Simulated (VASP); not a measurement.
# MgSe (F-43m) in VASP: a series of runs

MgSe is run at these levels: r2SCAN; tasks: single point.

Program: VASP 6.6.1. These are calculated values, not measurements. Logs are shortened: lines on timing, memory, paths and dates and some standing lists are left out, and cuts for length are marked.

## 1. The cell of the first run

Symmetry: F-43m, No. 216, cubic system. The conventional cell has a = 5.953 Å, b = 5.953 Å, c = 5.953 Å, α = 90.00°, β = 90.00°, γ = 90.00°. Within 3.4 Å of Mg (site symmetry -43m) lie 4 Se at 2.58 Å. Within 3.4 Å of Se (site symmetry -43m) lie 4 Mg at 2.58 Å.

## 2. Single point, r2SCAN

POSCAR reads:

```
MgSe
1.0
    0.0000000000      2.9763318604      2.9763318604
    2.9763318604      0.0000000000      2.9763318604
    2.9763318604      2.9763318604      0.0000000000
Mg Se
1 1
Direct
    0.0000000000      0.0000000000      0.0000000000
    0.7500000000      0.7500000000      0.7500000000
```

INCAR.step1 reads:

```
SYSTEM = MgSe
PREC     = Accurate       ! precision mode
ENCUT    = 660            ! plane-wave cutoff, eV
ISMEAR   = 0              ! smearing method
SIGMA    = 0.1            ! smearing width, eV
LREAL    = .FALSE.        ! projectors in reciprocal space
LASPH    = .TRUE.         ! aspherical terms in the spheres
NELM     = 120            ! most SCF steps
NBANDS   = 11             ! bands
GGA      = PE             ! functional
ALGO     = Normal         ! electronic algorithm
EDIFF    = 1E-5           ! SCF threshold, eV
LWAVE    = .TRUE.         ! write WAVECAR
LCHARG   = .FALSE.        ! write CHGCAR
GGA_COMPAT= .FALSE.
```

INCAR.step2 reads:

```
SYSTEM = MgSe
PREC     = Accurate       ! precision mode
ENCUT    = 660            ! plane-wave cutoff, eV
EDIFF    = 1E-6           ! SCF threshold, eV
ISMEAR   = 0              ! smearing method
SIGMA    = 0.1            ! smearing width, eV
LREAL    = .FALSE.        ! projectors in reciprocal space
LASPH    = .TRUE.         ! aspherical terms in the spheres
NELM     = 120            ! most SCF steps
ALGO     = Normal         ! electronic algorithm
ISIF     = 2              ! what is computed and relaxed
LWAVE    = .FALSE.        ! write WAVECAR
LCHARG   = .FALSE.        ! write CHGCAR
METAGGA  = R2SCAN         ! meta-GGA
LMIXTAU  = .TRUE.       
NBANDS   = 11             ! bands
ISTART   = 1            
GGA_COMPAT= .FALSE.
```

KPOINTS reads:

```
Automatic mesh
0
G
  6 6 6
  0 0 0
```

Potentials or basis: VASP PAW PBE potentials, release 64 (Mg, Se).

The run is started by

```
> cat potpaw_PBE.64/Mg/POTCAR potpaw_PBE.64/Se/POTCAR > POTCAR
> cp INCAR.step1 INCAR
> mpirun -np 1 vasp_std > vasp.out
> cp INCAR.step2 INCAR
> mpirun -np 1 vasp_std > vasp.out
```

OUTCAR:

```text
SYSTEM = MgSe
   PREC = Accurate
   ENCUT = 660
   EDIFF = 1E-6
   ISMEAR = 0
   LREAL = .FALSE.
   LASPH = .TRUE.
   NELM = 120
   ISIF = 2
   METAGGA = R2SCAN
   ISTART = 1

 ion  position               nearest neighbor table
   1  0.000  0.000  0.000-   2 2.58   2 2.58   2 2.58   2 2.58
   2  0.750  0.750  0.750-   1 2.58   1 2.58   1 2.58   1 2.58

  LATTYP: Found a face centered cubic cell.
 ALAT       =     5.9526637208

  Lattice vectors:

 A1 = (   0.0000000000,   2.9763318604,   2.9763318604)
 A2 = (   2.9763318604,   0.0000000000,   2.9763318604)
 A3 = (   2.9763318604,   2.9763318604,   0.0000000000)

Analysis of symmetry for initial positions (statically):
=====================================================================
 Subroutine PRICEL returns:
 Original cell was already a primitive cell.

 Routine SETGRP: Setting up the symmetry group for a
 face centered cubic supercell.

 Subroutine GETGRP returns: Found 24 space group operations
 (whereof 24 operations were pure point group operations)
 out of a pool of 48 trial point group operations.

The static configuration has the point symmetry T_d .

Analysis of symmetry for dynamics (positions and initial velocities):
=====================================================================
 Subroutine PRICEL returns:
 Original cell was already a primitive cell.

 Routine SETGRP: Setting up the symmetry group for a
 face centered cubic supercell.

 Subroutine GETGRP returns: Found 24 space group operations
 (whereof 24 operations were pure point group operations)
 out of a pool of 48 trial point group operations.

The dynamic configuration has the point symmetry T_d .

 Subroutine INISYM returns: Found 24 space group operations
 (whereof 24 operations are pure point group operations),
 and found     1 'primitive' translations

----------------------------------------------------------------------------------------

                                     Primitive cell

  volume of cell :      52.7320

  direct lattice vectors                    reciprocal lattice vectors
     0.000000000  2.976331860  2.976331860    -0.167992020  0.167992020  0.167992020
     2.976331860  0.000000000  2.976331860     0.167992020 -0.167992020  0.167992020
     2.976331860  2.976331860  0.000000000     0.167992020  0.167992020 -0.167992020

  length of vectors
     4.209168883  4.209168883  4.209168883     0.290970713  0.290970713  0.290970713

  position of ions in fractional coordinates (direct lattice)
     0.000000000  0.000000000  0.000000000
     0.750000000  0.750000000  0.750000000

  ion indices of the primitive-cell ions
   primitive index   ion index
                 1           1
                 2           2

----------------------------------------------------------------------------------------

 KPOINTS: Automatic mesh

Automatic generation of k-mesh.
 Grid dimensions read from file:
 generate k-points for:    6    6    6

 Generating k-lattice:

  Cartesian coordinates                     Fractional coordinates (reciprocal lattice)
    -0.027998670  0.027998670  0.027998670     0.166666667  0.000000000  0.000000000
     0.027998670 -0.027998670  0.027998670     0.000000000  0.166666667  0.000000000
     0.027998670  0.027998670 -0.027998670     0.000000000  0.000000000  0.166666667

  Length of vectors
     0.048495119  0.048495119  0.048495119

  Shift w.r.t. Gamma in fractional coordinates (k-lattice)
     0.000000000  0.000000000  0.000000000

 Subroutine IBZKPT returns following result:
 ===========================================

 Found     16 irreducible k-points:

 Following reciprocal coordinates:
            Coordinates               Weight
  0.000000  0.000000  0.000000      1.000000
  0.166667  0.000000  0.000000      8.000000
  0.333333  0.000000  0.000000      8.000000
  0.500000  0.000000  0.000000      4.000000
  0.166667  0.166667  0.000000      6.000000
  0.333333  0.166667  0.000000     24.000000
[... 8 lines left out ...]
 -0.333333  0.333333  0.166667     24.000000
 -0.333333  0.500000  0.166667     12.000000
   k-points           NKPTS =     16   k-points in BZ     NKDIM =     16   number of bands    NBANDS=     11
   number of dos      NEDOS =    301   number of ions     NIONS =      2
   total plane-waves  NPLWV =  46656
   dimension x,y,z NGX =    36 NGY =   36 NGZ =   36
   dimension x,y,z NGXF=    72 NGYF=   72 NGZF=   72
   ions per type =               1   1
   NGX,Y,Z   is equivalent  to a cutoff of  14.22, 14.22, 14.22 a.u.
   NGXF,Y,Z  is equivalent  to a cutoff of  28.44, 28.44, 28.44 a.u.
 SYSTEM =  MgSe
   PREC   = accura    normal or accurate (medium, high low for compatibility)
   ISTART =      1    job   : 0-new  1-cont  2-samecut
   ICHARG =      0    charge: 1-file 2-atom 10-const
   ISPIN  =      1    spin polarized calculation?
   LNONCOLLINEAR =      F non collinear calculations
   LSORBIT =      F    spin-orbit coupling
   LASPH  =      T    aspherical Exc in radial PAW
   ENCUT  =  660.0 eV  48.51 Ry    6.96 a.u.   8.82  8.82  8.82*2*pi/ulx,y,z
   NELM   =    120;   NELMIN=  2; NELMDL=  0     # of ELM steps
   EDIFF  = 0.1E-05   stopping-criterion for ELM
   LREAL  =      F    real-space projection
   EDIFFG = 0.1E-04   stopping-criterion for IOM
   NSW    =      0    number of steps for IOM
   IBRION =     -1    ionic relax: 0-MD 1-quasi-New 2-CG
   NFREE  =      0    steps in history (QN), initial steepest desc. (CG)
   ISIF   =      2    stress and relaxation
   ISYM   =      2    0-nonsym 1-usesym 2-fastsym
   POTIM  = 0.5000    time-step for ionic-motion
   TEBEG  =    0.0;   TEEND  =   0.0 temperature during run
   PSTRESS=    0.0 pullay stress
   NELECT =       8.0000    total number of electrons
   NUPDOWN=      -1.0000    fix difference up-down
   EMIN   =  10.00;   EMAX   =-10.00  energy-range for DOS
   EFERMI =   0.00;   METHOD = LEGACY
   ISMEAR =     0;   SIGMA  =   0.10  broadening in eV -4-tet -1-fermi 0-gaus
   EFERMI_NEDOS =   21; number of points for ismear=-14 and -15
   IALGO  =     38    algorithm
   IMIX   =      4    mixing-type and parameters
     AMIX     =   0.40;   BMIX     =  1.00
     AMIX_MAG =   1.60;   BMIX_MAG =  1.00
  volume/ion in A,a.u.               =      26.37       177.93
  Fermi-wavevector in a.u.,A,eV,Ry     =   0.873132  1.649981 10.372542  0.762360
  Thomas-Fermi vector in A             =   1.992480
   LORBIT       =      0    0 simple, 1 ext, 2 COOP (PROOUT), +10 PAW based schemes
   METAGGA = R2SCAN    functional components
   LHFCALC =     F    Hartree Fock is set to
   AEXX    =    0.0000 exact exchange contribution
   IVDW    =     0    specifies the selected vdW correction
   LEPSILON=     F    determine dielectric tensor
   LRPA    =     F    only Hartree local field effects (RPA)
 non-spin polarized calculation
 Gauss-broadening in eV      SIGMA  =   0.10
  energy-cutoff  :      660.00
  volume of cell :       52.73
 maximum number of plane-waves:      2085
   NGX = 17   NGY = 17   NGZ = 17

 number of electron       8.0000000 magnetization

 Free energy of the ion-electron system (eV)
  ---------------------------------------------------
  ext. energy  EPLUGINS =         0.00000000
  ---------------------------------------------------
  free energy    TOTEN  =       -21.39883366 eV

  energy without entropy =      -21.39883366  energy(sigma->0) =      -21.39883366

 E-fermi :   0.8236     XC(G=0):  -8.5251

 val. band max:        0.3419550397   @ k =   0.0000   0.0000   0.0000
 cond. band min:       3.6466997206   @ k =   0.0000   0.0000   0.0000
 fundamental gap:      3.3047446808
 Fermi energy:         0.8236375216

 k-point     1 :       0.0000    0.0000    0.0000
  band No.  band energies     occupation
      1     -11.6500      2.00000
      2       0.3420      2.00000
      3       0.3420      2.00000
      4       0.3420      2.00000
      5       3.6467      0.00000
      6       8.1005      0.00000
      7       8.1005      0.00000
      8       8.1005      0.00000
      9      11.2688      0.00000
     10      11.2688      0.00000
     11      12.9419      0.00000

 k-point     2 :       0.1667    0.0000    0.0000
  band No.  band energies     occupation
      1     -11.5201      2.00000
      2      -0.7885      2.00000
      3       0.2411      2.00000
      4       0.2411      2.00000
      5       4.6938      0.00000
      6       7.9155      0.00000
      7       8.3611      0.00000
      8       8.3611      0.00000
      9      10.5761      0.00000
     10      10.5761      0.00000
     11      12.4842      0.00000

 k-point     3 :       0.3333    0.0000    0.0000
  band No.  band energies     occupation
      1     -11.2346      2.00000
      2      -2.2572      2.00000
      3       0.0586      2.00000
      4       0.0586      2.00000
      5       5.2880      0.00000
      6       8.1324      0.00000
      7       8.1324      0.00000
      8       8.6685      0.00000
      9      11.5069      0.00000
     10      11.5069      0.00000
     11      11.8570      0.00000

 k-point     4 :       0.5000    0.0000    0.0000
  band No.  band energies     occupation
      1     -11.0758      2.00000
      2      -2.8547      2.00000
      3      -0.0247      2.00000
      4      -0.0247      2.00000
      5       5.2351      0.00000
      6       7.8597      0.00000
      7       7.8597      0.00000
      8       9.1278      0.00000
      9      12.8090      0.00000
     10      13.8250      0.00000
     11      13.8250      0.00000
[... 127 lines left out ...]
 k-point    14 :       0.5000    0.3333    0.1667
  band No.  band energies     occupation
      1     -11.0399      2.00000
      2      -2.1929      2.00000
      3      -1.0446      2.00000
      4      -0.4074      2.00000
      5       6.0525      0.00000
      6       7.2647      0.00000
      7       7.7936      0.00000
      8      10.2047      0.00000
      9      11.0249      0.00000
     10      13.5196      0.00000
     11      14.8870      0.00000

 k-point    15 :      -0.3333    0.3333    0.1667
  band No.  band energies     occupation
      1     -10.9322      2.00000
      2      -2.3001      2.00000
      3      -1.3967      2.00000
      4      -0.6153      2.00000
      5       6.1651      0.00000
      6       7.2460      0.00000
      7       8.8484      0.00000
      8       9.6559      0.00000
      9      11.2274      0.00000
     10      13.3361      0.00000
     11      14.7329      0.00000

 k-point    16 :      -0.3333    0.5000    0.1667
  band No.  band energies     occupation
      1     -10.8831      2.00000
      2      -2.2781      2.00000
      3      -1.2899      2.00000
      4      -0.9831      2.00000
      5       5.3714      0.00000
      6       7.1063      0.00000
      7       9.5153      0.00000
      8       9.9253      0.00000
      9      12.7209      0.00000
     10      14.2169      0.00000
     11      14.5955      0.00000

------------------------ aborting loop because EDIFF is reached ----------------------------------------

  FORCE on cell =-STRESS in cart. coord.  units (eV):
  Direction    XX          YY          ZZ          XY          YZ          ZX
  --------------------------------------------------------------------------------------
  -------------------------------------------------------------------------------------
  Total       -0.1145904     -0.1145904     -0.1145904      0.0000000      0.0000000      0.0000000
  in kB       -3.4816473     -3.4816473     -3.4816473      0.0000000      0.0000000      0.0000000
  external PRESSURE =      -3.4816473 kB  Pullay stress =       0.0000000 kB

 VOLUME and BASIS-vectors are now :
 -----------------------------------------------------------------------------
  energy-cutoff  :      660.00
  volume of cell :       52.73
      direct lattice vectors                 reciprocal lattice vectors
     0.000000000  2.976331860  2.976331860    -0.167992020  0.167992020  0.167992020
     2.976331860  0.000000000  2.976331860     0.167992020 -0.167992020  0.167992020
     2.976331860  2.976331860  0.000000000     0.167992020  0.167992020 -0.167992020

 POSITION                                       TOTAL-FORCE (eV/Angst)
 -----------------------------------------------------------------------------------
      0.00000      0.00000      0.00000        -0.000000      0.000000     -0.000000
      4.46450      4.46450      4.46450         0.000000     -0.000000      0.000000
 -----------------------------------------------------------------------------------
    total drift:                               -0.000000     -0.000000     -0.000000

  FREE ENERGIE OF THE ION-ELECTRON SYSTEM (eV)
  ---------------------------------------------------
  free  energy   TOTEN  =       -21.3988336606 eV

  energy  without entropy=      -21.3988336606  energy(sigma->0) =      -21.39883366
```

Run time: 70 s. Hardware: 1 thread of Intel Xeon Platinum 8259CL at 2.50GHz (Skylake/Cascade Lake), shared host; peak memory 0.22 GiB.

What came out:

```
Free energy            : -21.3988 eV
Pressure               : -0.3 GPa
Band gap on the k mesh : 3.30 eV
```

Caveat: the PAW data sets were made with another functional, which shifts forces and pressure a little.

## 3. Single point, r2SCAN

This run uses another cell than the first one, of 26.29 Å³/atom.

POSCAR reads:

```
MgSe
1.0
    0.0000000000      2.9735803128      2.9735803128
    2.9735803128      0.0000000000      2.9735803128
    2.9735803128      2.9735803128      0.0000000000
Mg Se
1 1
Direct
    0.0000000000      0.0000000000      0.0000000000
    0.7500000000      0.7500000000      0.7500000000
```

INCAR.step1 reads:

```
  PREC = Accurate
  ENCUT = 660
  ISMEAR = 0
  SIGMA = 0.02
  LREAL = False
  LASPH = True
  NELM = 120
  NBANDS = 11
  GGA = PE
  ALGO = Normal
  EDIFF = 1E-5
  LWAVE = True
  LCHARG = False
  GGA_COMPAT = False
```

INCAR.step2 reads:

```
  PREC = Accurate
  ENCUT = 660
  EDIFF = 1E-6
  ISMEAR = 0
  SIGMA = 0.02
  LREAL = False
  LASPH = True
  NELM = 120
  ALGO = Normal
  ISIF = 2
  LWAVE = False
  LCHARG = False
  METAGGA = R2SCAN
  LMIXTAU = True
  NBANDS = 11
  ISTART = 1
  GGA_COMPAT = False
```

KPOINTS reads:

```
Automatic mesh
0
Gamma
  8 8 8
```

Potentials or basis: VASP PAW PBE potentials, release 64 (Mg, Se).

The run is started by

```
> cat potpaw_PBE.64/Mg/POTCAR potpaw_PBE.64/Se/POTCAR > POTCAR
> cp INCAR.step1 INCAR
> mpirun -np 1 vasp_std > vasp.out
> cp INCAR.step2 INCAR
> mpirun -np 1 vasp_std > vasp.out
```

It took 1.8 min on 1 thread of Intel Xeon Platinum 8259CL at 2.50GHz (Skylake/Cascade Lake), shared host; peak memory 0.22 GiB.

The run converged. Its results:

| Item | Value |
| --- | --- |
| Free energy | -21.3997 eV |
| Pressure | -0.2 GPa |
| Band gap on the k mesh | 3.32 eV |

Levels at points of the mesh, in eV from the valence-band top:
```tsv
k point	band 1	band 2	band 3	band 4	band 5	band 6	band 7	band 8
(0.00, 0.00, 0.00)	-12.00	0.00	0.00	0.00	3.32	7.77	7.77	7.77
(0.50, 0.00, 0.00)	-11.42	-3.21	-0.37	-0.37	4.90	7.52	7.52	8.80
(0.50, 0.50, 0.00)	-11.23	-2.92	-1.12	-1.12	3.88	5.51	11.64	12.21
```

Caveat: the PAW data sets were made with another functional, which shifts forces and pressure a little.
